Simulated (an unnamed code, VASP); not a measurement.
Two plane-wave programs on SnTe

```
CELL_PARAMETERS angstrom
0.00000 3.10827 3.10827
3.10827 0.00000 3.10827
3.10827 3.10827 0.00000
ATOMIC_POSITIONS crystal
Te 0.50000 0.50000 0.50000
Sn 0.00000 0.00000 0.00000
```

Alike in both runs: task single point; functional HSE06; k mesh 4 × 4 × 4; occupations fermi-dirac, width 0.05 eV; no spin polarisation.

|  | VASP | unnamed code |
| --- | --- | --- |
| version | VASP 6.6.1 | unnamed code |
| potentials or method | VASP PAW PBE potentials, release 64 (Te, Sn_d) | unnamed-code PAW |
| plane-wave cutoff (eV) | 520 | 420 |
| valence electrons in the cell | 20 | 30 |

VASP gave:

| Property | Result |
| --- | --- |
| pressure (GPa) | 2.3 |

Task: Which values does the unnamed code return?

Result: Pressure (GPa): 2.7.

VASP's potentials hold 20 valence electrons a cell and the unnamed code's 30, so a difference there can come from the potentials and not from the codes.

The k mesh is coarse, so the values compare programs but aren't converged. Spin-orbit coupling is off throughout.

Cost of the runs:

- unnamed code: 8.8 s of wall time on 1 NVIDIA H100 GPU, with 2 threads of an AMD EPYC 7R13 (Zen 3).

Each run was timed once on a host shared with other jobs, which can slow it. A time includes anything else that the run computed. The unnamed code was a development build.
